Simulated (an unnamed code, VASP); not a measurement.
Ge3N4: VASP beside the unnamed code

Contents of INCAR:

```
SYSTEM = Ge3N4
ALGO = Normal
EDIFF = 1E-7
EDIFFG = -0.02
ENCUT = 520
GGA = PE
GGA_COMPAT = .FALSE.
IBRION = 2
ISIF = 2
ISMEAR = -1
KPAR = 4
LASPH = .TRUE.
LCHARG = .FALSE.
LREAL = .FALSE.
LWAVE = .FALSE.
NELM = 120
NELMIN = 4
NSW = 80
PREC = Accurate
SIGMA = 0.02
```

File KPOINTS:

```
k-points
0
G
  6 6 6
  0 0 0
```

Contents of POSCAR:

```
Ge3N4
1.0
    0.0000000000      4.1545500000      4.1545500000
    4.1545500000      0.0000000000      4.1545500000
    4.1545500000      4.1545500000      0.0000000000
Ge N
6 8
Direct
    0.1250000000      0.1250000000      0.1250000000
    0.6250000000      0.1250000000      0.1250000000
    0.1250000000      0.1250000000      0.6250000000
    0.1250000000      0.6250000000      0.1250000000
    0.5000000000      0.5000000000      0.5000000000
    0.7500000000      0.7500000000      0.7500000000
    0.8832000000      0.8832000000      0.8832000000
    0.8996000000      0.3668000000      0.3668000000
    0.8832000000      0.8832000000      0.3504000000
    0.3668000000      0.8996000000      0.3668000000
    0.3504000000      0.8832000000      0.8832000000
    0.3668000000      0.3668000000      0.3668000000
    0.8832000000      0.3504000000      0.8832000000
    0.3668000000      0.3668000000      0.8996000000
```

Input for the unnamed code:

```yaml
crystal:
  lattice:
    - [0.0, 4.15455, 4.15455]
    - [4.15455, 0.0, 4.15455]
    - [4.15455, 4.15455, 0.0]
  atoms:
    - { symbol: Ge, position: [0.125, 0.125, 0.125] }
    - { symbol: Ge, position: [0.625, 0.125, 0.125] }
    - { symbol: Ge, position: [0.125, 0.125, 0.625] }
    - { symbol: Ge, position: [0.125, 0.625, 0.125] }
    - { symbol: Ge, position: [0.5, 0.5, 0.5] }
    - { symbol: Ge, position: [0.75, 0.75, 0.75] }
    - { symbol: "N", position: [0.8832, 0.8832, 0.8832] }
    - { symbol: "N", position: [0.8996, 0.3668, 0.3668] }
    - { symbol: "N", position: [0.8832, 0.8832, 0.3504] }
    - { symbol: "N", position: [0.3668, 0.8996, 0.3668] }
    - { symbol: "N", position: [0.3504, 0.8832, 0.8832] }
    - { symbol: "N", position: [0.3668, 0.3668, 0.3668] }
    - { symbol: "N", position: [0.8832, 0.3504, 0.8832] }
    - { symbol: "N", position: [0.3668, 0.3668, 0.8996] }
kpoints:
  mp_grid: { grid: [6, 6, 6] }
scf:
  occupations: { method: fermi_dirac, width: 0.02 }
hamiltonian:
  xc: pbe
  pseudopotentials: { kind: paw, frozen_core: stored }
output:
  forces: true
  stress: true
  populations: true
  efg: { quadrupole_moments_barn: { Ge: -0.196, "N": 0.02044 } }
  write_density: true
  write_potential: true
  elf: true
  volumetric_format: npy
relax:
  f_tol: 0.02
  max_steps: 60
```

Alike in both runs: task relaxation of the atoms; functional PBE; k mesh 6 × 6 × 6; occupations fermi-dirac, width 0.02 eV; no spin polarisation.

```csv
,VASP,unnamed code
version,VASP 6.6.1,unnamed code
potentials or method,"VASP PAW PBE potentials, release 64 (Ge_d, N)","plane-wave PAW, scalar-relativistic"
plane-wave cutoff (eV),520,420
valence electrons in the cell,124,124
```

The unnamed code gave:

```
gap on the k mesh at the Fermi level, each at its own relaxed structure (eV) : 1.90
```

Q: What did VASP give for the same quantities?

A: gap on the k mesh at the Fermi level, each at its own relaxed structure (eV): 1.91.

The unnamed code's warnings: stress scf threshold loose.

Noted on VASP's run: the relaxation stopped at its first step, so nothing moved.

How long it took:

|  | VASP | unnamed code |
| --- | --- | --- |
| wall time | not given | 11 s |
| run on | 4 cores (one MPI rank each) | 1 thread |
| processor | Intel Xeon Platinum 8124M (Skylake/Cascade Lake) | AMD EPYC 9R14 (Zen 4) |
| launch command | `mpirun -np 4 vasp_std > vasp.out` | `dft run input.yaml --threads 1 --pin off --max-ram 3072MiB --backend cpu --events-out ev --progress --plain --runs-dir out` |

Each run was timed once on a shared host, so it is rough. The unnamed code's time covers its whole relaxation, of 2 steps. The unnamed code was a development build.
